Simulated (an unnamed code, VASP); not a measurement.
One calculation of SiO2, two programs

File INCAR:

```
SYSTEM = SiO2
PREC = Accurate
ENCUT = 520
EDIFF = 1E-6
ISMEAR = 0
SIGMA = 0.02
LREAL = .False.
LASPH = .True.
NELM = 60
ALGO = Normal
ISIF = 2
LWAVE = .False.
LCHARG = .False.
GGA = PE
NBANDS = 44
```

Contents of KPOINTS:

```
regular mesh
0
Gamma
  6 6 6
  0 0 0
```

POSCAR

```
SiO2
1.0
   -4.5052549898      4.5052549898      2.6365112355
    4.5052549898     -4.5052549898      2.6365112355
    4.3387384049      4.6717715747     -2.5390643989
Si O
4 8
Direct
    0.1733815312      0.1844713405      0.3537660389
    0.8284867898      0.1822109530      0.0110880735
    0.1715132102      0.8177890470     -0.0110880735
    0.8266184688      0.8155286595      0.6462339611
    0.5000000000      0.5000000000      0.5000000000
    0.0000000000      0.5000000000      0.0000000000
    0.5000000000      0.0000000000      0.0000000000
    0.0000000000      0.0000000000      0.5000000000
    0.0013571777      0.2321337690      0.2307121004
    0.8113347898     -0.0020672748      0.8134218663
    0.1886652102      0.0020672748      0.1865781337
   -0.0013571777      0.7678662310      0.7692878996
```

Input for the unnamed code:

```yaml
crystal:
  lattice:
    - [-4.5052549898, 4.5052549898, 2.6365112355]
    - [4.5052549898, -4.5052549898, 2.6365112355]
    - [4.3387384049, 4.6717715747, -2.5390643989]
  atoms:
    - { symbol: Si, position: [0.1733815312, 0.1844713405, 0.3537660389] }
    - { symbol: Si, position: [0.8284867898, 0.182210953, 0.0110880735] }
    - { symbol: Si, position: [0.1715132102, 0.817789047, -0.0110880735] }
    - { symbol: Si, position: [0.8266184688, 0.8155286595, 0.6462339611] }
    - { symbol: O, position: [0.5, 0.5, 0.5] }
    - { symbol: O, position: [0.0, 0.5, 0.0] }
    - { symbol: O, position: [0.5, 0.0, 0.0] }
    - { symbol: O, position: [0.0, 0.0, 0.5] }
    - { symbol: O, position: [0.0013571777, 0.232133769, 0.2307121004] }
    - { symbol: O, position: [0.8113347898, -0.0020672748, 0.8134218663] }
    - { symbol: O, position: [0.1886652102, 0.0020672748, 0.1865781337] }
    - { symbol: O, position: [-0.0013571777, 0.767866231, 0.7692878996] }
basis:
  ecutwfc: 420
kpoints:
  mp_grid: { grid: [6, 6, 6] }
  band_path: { path: [VBM, CBM], npoints: 2 }
hamiltonian:
  xc: pbe
scf:
  occupations: { method: gaussian, width: 0.02 }
output:
  forces: true
  stress: true
  eigenvalues: true
checkpoint:
  read: start.run
  write: ck
  compress: false
  write_wavefunctions: false
  write_every: 100000
```

Alike in both runs: task single point; functional PBE; k mesh 6 × 6 × 6; occupations gaussian, width 0.02 eV; no spin polarisation.

```csv
,VASP,unnamed code
version,VASP 6.6.1,unnamed code
potentials or method,"VASP PAW PBE potentials, release 64 (Si, O), cutoff 520 eV","scalar-relativistic, plane waves, PAW"
valence electrons in the cell,64,64
```

|  | VASP | unnamed code | unnamed code less VASP |
| --- | --- | --- | --- |
| gap on the k mesh at the Fermi level (eV) | 5.32 | 5.33 | +0.003 |
| least direct gap on the mesh (eV) | 5.33 | 5.33 | +0.003 |
| pressure (GPa) | -0.9 | -0.9 | -0.03 |
| traceless stress, the component that is largest in VASP (GPa) | -0.58 | -0.61 | -0.035 |
| rms of the force components (eV/Å) | 0.011 | 0.002 | -0.0089 |

Atom by atom the forces differ by 0.009 eV/Å (rms over components).

Cost of the runs:

|  | unnamed code | VASP |
| --- | --- | --- |
| wall time | 75 s | not given |
| run on | 2 threads | 1 core |
| processor | Arm Neoverse V2 | virtual AMD Turin |
| launch command | `dft run input.yaml --threads 2 --pin off --max-ram 5120MiB --backend cpu --events-out ev --progress --plain --runs-dir out` | `mpirun -np 1 vasp_std > vasp.out` |

Each time is that of a single run on a shared host, so it is rough. A run may also have computed things that aren't shown. The unnamed code was a development build.
